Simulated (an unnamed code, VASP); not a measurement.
**Two plane-wave programs on Si2HC2**

File INCAR:

```
SYSTEM = Si2HC2
PREC = Accurate
ENCUT = 520
EDIFF = 1E-6
ISMEAR = 0
SIGMA = 0.02
LREAL = Auto
LASPH = .TRUE.
NELM = 120
ALGO = Normal
ISIF = 2
LWAVE = .FALSE.
LCHARG = .FALSE.
LDIPOL = .TRUE.
IDIPOL = 3
DIPOL = 0.5 0.5 0.495
GGA = PE
NBANDS = 94
GGA_COMPAT = .FALSE.
NELMDL = -8
```

KPOINTS

```
Automatic mesh
0
G
  4 4 1
  0 0 0
```

The input POSCAR:

```
Si2HC2
1.0
    6.1600000000      0.0000000000      0.0000000000
   -3.0800000000      5.3347160000      0.0000000000
    0.0000000000      0.0000000000     25.7900000000
C Si H
16 16 8
Direct
    0.0000000000      0.0000000000      0.3334630000
    0.1666665000      0.3333335000      0.4312380000
    0.3333335000      0.1666665000      0.5297480000
    0.1666665000      0.3333335000      0.6278420000
    0.0000000000      0.5000000000      0.3334630000
    0.1666665000      0.8333335000      0.4312380000
    0.3333335000      0.6666665000      0.5297480000
    0.1666665000      0.8333335000      0.6278420000
    0.5000000000      0.0000000000      0.3334630000
    0.6666665000      0.3333335000      0.4312380000
    0.8333335000      0.1666665000      0.5297480000
    0.6666665000      0.3333335000      0.6278420000
    0.5000000000      0.5000000000      0.3334630000
    0.6666665000      0.8333335000      0.4312380000
    0.8333335000      0.6666665000      0.5297480000
    0.6666665000      0.8333335000      0.6278420000
    0.1666665000      0.3333335000      0.3578910000
    0.3333335000      0.1666665000      0.4560770000
    0.1666665000      0.3333335000      0.5543550000
    0.0000000000      0.0000000000      0.6520310000
    0.1666665000      0.8333335000      0.3578910000
    0.3333335000      0.6666665000      0.4560770000
    0.1666665000      0.8333335000      0.5543550000
    0.0000000000      0.5000000000      0.6520310000
    0.6666665000      0.3333335000      0.3578910000
    0.8333335000      0.1666665000      0.4560770000
    0.6666665000      0.3333335000      0.5543550000
    0.5000000000      0.0000000000      0.6520310000
    0.6666665000      0.8333335000      0.3578910000
    0.8333335000      0.6666665000      0.4560770000
    0.6666665000      0.8333335000      0.5543550000
    0.5000000000      0.5000000000      0.6520310000
    0.0000000000      0.0000000000      0.7276576235
    0.0000000000      0.0000000000      0.2908100000
    0.0000000000      0.5000000000      0.7102090000
    0.0000000000      0.5000000000      0.2908100000
    0.5000000000      0.0000000000      0.7102090000
    0.5000000000      0.0000000000      0.2908100000
    0.5000000000      0.5000000000      0.7102090000
    0.5000000000      0.5000000000      0.2908100000
```

Input for the unnamed code:

```yaml
crystal:
  lattice:
    - [6.16, 0.0, 0.0]
    - [-3.08, 5.334716, 0.0]
    - [0.0, 0.0, 25.79]
  atoms:
    - { symbol: C, position: [0.0, 0.0, 0.333463] }
    - { symbol: Si, position: [0.1666665, 0.3333335, 0.357891] }
    - { symbol: C, position: [0.1666665, 0.3333335, 0.431238] }
    - { symbol: Si, position: [0.3333335, 0.1666665, 0.456077] }
    - { symbol: C, position: [0.3333335, 0.1666665, 0.529748] }
    - { symbol: Si, position: [0.1666665, 0.3333335, 0.554355] }
    - { symbol: C, position: [0.1666665, 0.3333335, 0.627842] }
    - { symbol: Si, position: [0.0, 0.0, 0.652031] }
    - { symbol: H, position: [0.0, 0.0, 0.7276576235] }
    - { symbol: H, position: [0.0, 0.0, 0.29081] }
    - { symbol: C, position: [0.0, 0.5, 0.333463] }
    - { symbol: Si, position: [0.1666665, 0.8333335, 0.357891] }
    - { symbol: C, position: [0.1666665, 0.8333335, 0.431238] }
    - { symbol: Si, position: [0.3333335, 0.6666665, 0.456077] }
    - { symbol: C, position: [0.3333335, 0.6666665, 0.529748] }
    - { symbol: Si, position: [0.1666665, 0.8333335, 0.554355] }
    - { symbol: C, position: [0.1666665, 0.8333335, 0.627842] }
    - { symbol: Si, position: [0.0, 0.5, 0.652031] }
    - { symbol: H, position: [0.0, 0.5, 0.710209] }
    - { symbol: H, position: [0.0, 0.5, 0.29081] }
    - { symbol: C, position: [0.5, 0.0, 0.333463] }
    - { symbol: Si, position: [0.6666665, 0.3333335, 0.357891] }
    - { symbol: C, position: [0.6666665, 0.3333335, 0.431238] }
    - { symbol: Si, position: [0.8333335, 0.1666665, 0.456077] }
    - { symbol: C, position: [0.8333335, 0.1666665, 0.529748] }
    - { symbol: Si, position: [0.6666665, 0.3333335, 0.554355] }
    - { symbol: C, position: [0.6666665, 0.3333335, 0.627842] }
    - { symbol: Si, position: [0.5, 0.0, 0.652031] }
    - { symbol: H, position: [0.5, 0.0, 0.710209] }
    - { symbol: H, position: [0.5, 0.0, 0.29081] }
    - { symbol: C, position: [0.5, 0.5, 0.333463] }
    - { symbol: Si, position: [0.6666665, 0.8333335, 0.357891] }
    - { symbol: C, position: [0.6666665, 0.8333335, 0.431238] }
    - { symbol: Si, position: [0.8333335, 0.6666665, 0.456077] }
    - { symbol: C, position: [0.8333335, 0.6666665, 0.529748] }
    - { symbol: Si, position: [0.6666665, 0.8333335, 0.554355] }
    - { symbol: C, position: [0.6666665, 0.8333335, 0.627842] }
    - { symbol: Si, position: [0.5, 0.5, 0.652031] }
    - { symbol: H, position: [0.5, 0.5, 0.710209] }
    - { symbol: H, position: [0.5, 0.5, 0.29081] }
scf:
  occupations: { method: gaussian, width: 0.02 }
output:
  forces: true
hamiltonian:
  xc: pbe
kpoints:
  mp_grid: { grid: [4, 4, 1] }
efield:
  axis: 3
  dipole_correction: true
```

Alike in both runs: task single point; functional PBE; k mesh 4 × 4 × 1; occupations gaussian, width 0.02 eV; no spin polarisation.

```csv
,VASP,unnamed code
version,VASP 6.6.1,unnamed code
potentials or method,"VASP PAW PBE potentials, release 64 (C, Si, H)","scalar-relativistic, plane waves, PAW"
plane-wave cutoff (eV),520,420
valence electrons in the cell,136,136
```

```tsv
	VASP	unnamed code	unnamed code less VASP
gap on the k mesh at the Fermi level (eV)	2.47	2.47	+0.001
least direct gap on the mesh (eV)	2.47	2.47	+0.001
rms of the force components (eV/Å)	0.379	0.377	-0.0020
```

The functional is the same, so the differences come from potentials, cutoffs and numerics. The unnamed code's warnings: structure snapped to symmetry.

Time and hardware:

|  | unnamed code | VASP |
| --- | --- | --- |
| wall time | 18 s | not given |
| run on | 4 threads | 1 core |
| processor | AMD EPYC 7R43 (Zen 3) | Intel Xeon 8259CL |
| launch command | `dft run input.yaml --threads 4 --pin off --max-ram 10240MiB --backend cpu --events-out ev --progress --plain --runs-dir out` | `mpirun -np 1 vasp_std > vasp.out` |

Each time is that of a single run on a shared host, so it is rough. A run may also have computed things that aren't shown. The unnamed code was a development build.
